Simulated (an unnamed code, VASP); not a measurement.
One calculation of InSb, two programs

```
In Sb
1.0
     4.64532    0.00000    0.00000
    -2.32266    4.02297    0.00000
     0.00000    0.00000   19.04912
In Sb
2 2
Direct
  0.33333 0.66667 0.27689
  0.66667 0.33333 0.50129
  0.66667 0.33333 0.23623
  0.00000 0.00000 0.46063
```

Alike in both runs: task single point; functional PBE; dispersion D3(BJ); k mesh 6 × 6 × 1; occupations gaussian, width 0.05 eV; no spin polarisation.

|  | VASP | unnamed code |
| --- | --- | --- |
| version | VASP 6.6.1 | unnamed code |
| potentials or method | VASP PAW PBE potentials, release 64 (In_d, Sb), cutoff 400 eV | scalar-relativistic, plane waves, PAW |
| valence electrons in the cell | 36 | 56 |

```tsv
	VASP	unnamed code	unnamed code less VASP
gap on the k mesh at the Fermi level (eV)	0.39	0.40	+0.013
least direct gap on the mesh (eV)	0.39	0.40	+0.013
rms of the force components (eV/Å)	0.067	0.066	-0.0012
```

VASP's potentials hold 36 valence electrons a cell and the unnamed code's 56, so a difference there can come from the potentials and not from the codes.

Spin-orbit coupling is off throughout.

Cost of the runs:

- unnamed code: 5.4 s of wall time on 1 thread of an Intel Xeon Platinum 8559C (Emerald Rapids), started by `dft run input.yaml --threads 1 --pin off --max-ram 3072MiB --backend cpu --events-out ev --progress --plain --runs-dir out`.

Each run was timed once on a shared host, so it is rough. A run may also have computed things that aren't shown. The unnamed code was a development build.
